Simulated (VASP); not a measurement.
Set up this calculation in VASP 6.6.1, as the native input.

```
Task                   : relaxation of cell and atoms
Functional             : PBEsol
Potentials or basis    : VASP PAW PBE potentials, release 64 (Na_pv, H, Se)
Cutoff                 : 600 eV
k mesh                 : 6 × 6 × 6
Occupations            : gaussian, width 0.02 eV
Spin                   : no spin polarisation
Dipole correction      : no
Further INCAR settings : ALGO = Normal; EDIFF = 1e-06; IBRION = 2; EDIFFG = -0.005; NSW = 70; ISIF = 3
```

The structure of Na3HSe lies in POSCAR:

```
Na3HSe
1.0
    4.5502916133      0.0000000000      0.0000000000
    0.0000000000      4.5502916133      0.0000000000
    0.0000000000      0.0000000000      4.5502916133
Na H Se
3 1 1
Direct
    0.0000000000      0.5000000000      0.5000000000
    0.5000000000      0.0000000000      0.5000000000
    0.5000000000      0.5000000000      0.0000000000
    0.5000000000      0.5000000000      0.5000000000
    0.0000000000      0.0000000000      0.0000000000
```

One way to write it, as run:

INCAR

```
SYSTEM = Na3HSe
PREC = Accurate ; ENCUT = 600
EDIFF = 1E-6 ; ISMEAR = 0
SIGMA = 0.02 ; LREAL = .False.
LASPH = .True. ; NELM = 100
ALGO = Normal ; ISIF = 3
LWAVE = .False. ; LCHARG = .False.
GGA = PS ; IBRION = 2
NSW = 70 ; EDIFFG = -0.005
```

KPOINTS

```
Automatic mesh
0
Gamma
  6 6 6
  0 0 0
```

Potentials or basis: VASP PAW PBE potentials, release 64 (Na_pv, H, Se).

The run is started by

```console
$ cat potpaw_PBE.64/Na_pv/POTCAR potpaw_PBE.64/H/POTCAR potpaw_PBE.64/Se/POTCAR > POTCAR
$ mpirun -np 1 vasp_std > vasp.out
```

Results of the run:

The relaxed volume is 18.20 Å³/atom, the relaxed cell is a = 4.498 Å, b = 4.498 Å, c = 4.498 Å, α = 90.00°, β = 90.00°, γ = 90.00° and the space group after relaxing (to 0.1 Å) is Pm-3m (No. 221). The energy gained by relaxing is 1.8 meV/atom and the ionic steps are 6. The pressure after relaxing is 0.0 GPa. The band gap on the k mesh is 2.81 eV (least direct gap 2.96 eV).

Caveat: the PAW data sets were made with another functional, which shifts forces and pressure a little.

It took 100 s on 1 thread of Intel(R) Xeon(R) Platinum 8259CL CPU @ 2.50GHz (Skylake/Cascade Lake) (shared host), peak memory 0.23 GiB.
